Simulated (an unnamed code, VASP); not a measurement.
One calculation of WSe2, two programs

The input INCAR:

```
ALGO     = Normal         # electronic algorithm
EDIFF    = 1E-6           # SCF threshold, eV
ENCUT    = 520            # plane-wave cutoff, eV
GGA      = PE             # functional
ISIF     = 2              # what is computed and relaxed
ISMEAR   = 0              # smearing method
LASPH    = T              # aspherical terms in the spheres
LCHARG   = T              # write CHGCAR
LELF     = T              # ELF
LREAL    = F              # projectors in reciprocal space
LVHAR    = T            
LWAVE    = F              # write WAVECAR
NBANDS   = 35             # bands
NELM     = 60             # most SCF steps
PREC     = Accurate       # precision mode
SIGMA    = 0.02           # smearing width, eV
```

File KPOINTS:

```
k-points
0
Gamma
  12 12 2
```

Contents of POSCAR:

```
WSe2
1.0
    3.2877768125      0.0000000000      0.0000000000
   -1.6438884063      2.8472982416      0.0000000000
    0.0000000000      0.0000000000     15.3564162804
W Se
2 4
Direct
    0.6666666667      0.3333333333      0.7500000000
    0.3333333333      0.6666666667      0.2500000000
    0.3333333333      0.6666666667      0.8600844506
    0.6666666667      0.3333333333      0.3600844506
    0.3333333333      0.6666666667      0.6399155494
    0.6666666667      0.3333333333      0.1399155494
```

Input for the unnamed code:

```yaml
crystal:
  lattice:
    - [3.2877768125, 0.0, 0.0]
    - [-1.6438884063, 2.8472982416, 0.0]
    - [0.0, 0.0, 15.3564162804]
  atoms:
    - { symbol: W, position: [0.6666666667, 0.3333333333, 0.75] }
    - { symbol: W, position: [0.3333333333, 0.6666666667, 0.25] }
    - { symbol: Se, position: [0.3333333333, 0.6666666667, 0.8600844506] }
    - { symbol: Se, position: [0.6666666667, 0.3333333333, 0.3600844506] }
    - { symbol: Se, position: [0.3333333333, 0.6666666667, 0.6399155494] }
    - { symbol: Se, position: [0.6666666667, 0.3333333333, 0.1399155494] }
basis:
  ecutwfc: 420
kpoints:
  mp_grid: { grid: [12, 12, 2] }
  band_path: { path: [VBM, CBM], npoints: 2 }
hamiltonian:
  xc: pbe
scf:
  occupations: { method: gaussian, width: 0.02 }
output:
  forces: true
  stress: true
  eigenvalues: true
checkpoint:
  read: start.run
  write: ck
  compress: false
  write_wavefunctions: false
  write_every: 100000
```

Alike in both runs: task single point; functional PBE; k mesh 12 × 12 × 2; occupations gaussian, width 0.02 eV; no spin polarisation.

|  | VASP | unnamed code |
| --- | --- | --- |
| version | VASP 6.6.1 | unnamed code |
| potentials or method | VASP PAW PBE potentials, release 64 (W_sv, Se) | scalar-relativistic, plane waves, PAW |
| plane-wave cutoff (eV) | 520 | 420 |
| valence electrons in the cell | 52 | 92 |

```csv
,VASP,unnamed code,unnamed code less VASP
gap on the k mesh at the Fermi level (eV),1.42,1.42,-0.001
least direct gap on the mesh (eV),1.65,1.66,+0.003
pressure (GPa),1.5,1.3,-0.26
"traceless stress, the component that is largest in VASP (GPa)",-1.20,-1.27,-0.071
rms of the force components (eV/Å),0.022,0.000,-0.0215
```

Atom by atom the forces differ by 0.021 eV/Å (rms over components). The functional is the same, so the differences come from potentials, cutoffs and numerics. VASP's potentials hold 52 valence electrons a cell and the unnamed code's 92, so a difference there can come from the potentials and not from the codes.

Neither program's run includes spin-orbit coupling.

How long it took:

|  | unnamed code | VASP |
| --- | --- | --- |
| wall time | 23 s | not given |
| run on | 1 thread | 1 core |
| processor | Intel Xeon 6975P-C (Granite Rapids) | virtual AMD Turin |
| launch command | `dft run input.yaml --threads 1 --pin off --max-ram 2560MiB --backend cpu --events-out ev --progress --plain --runs-dir out` | `mpirun -np 1 vasp_std > vasp.out` |

Each run was timed once on a shared host, so it is rough. A time includes anything else that the run computed. The unnamed code was a development build. These times show the scale of the cost.
